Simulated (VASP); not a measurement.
PmTe:

```
Pm Te
1.0
     3.76291    0.00000    0.00000
     0.00000    3.76291    0.00000
     0.00000    0.00000    3.76291
Pm Te
1 1
Direct
  0.00000 0.00000 0.00000
  0.50000 0.50000 0.50000
```

Base run:

* Program: VASP 6.6.1
* Functional: LDA
* Potentials or basis: VASP PAW PBE potentials, release 64 (Pm, Te)
* Cutoff: 600 eV
* k mesh: 5 × 5 × 5
* Occupations: gaussian, width 0.05 eV
* Spin: collinear spin, ferromagnetic start
* Starting moments: [4.0, 0.0] μB

Its results: pressure 1.6 GPa; site moments Pm +4.53; Te -0.07 μB.

Problem. The run is repeated on the same cell with these changes: fixed moment from none to 4 μB. What comes out?

Solution. Pressure 1.0 GPa; site moments Pm +4.17; Te -0.09 μB.

Caveats: the magnetic or orbital state may not be the lowest; the PAW data sets were made with another functional, which shifts forces and pressure a little; the total moment is fixed, so each spin has its own Fermi level and the state may be an excited one (at least some runs).

Of two timed runs behind this (LDA single point; inputs of 2 atoms), the shorter needed 36 s of wall time and the longer 41 s, on one MPI rank of Intel Xeon 8481C. Launch command: `mpirun -np 1 vasp_std > vasp.out`. The hosts were shared, so the times are rough.
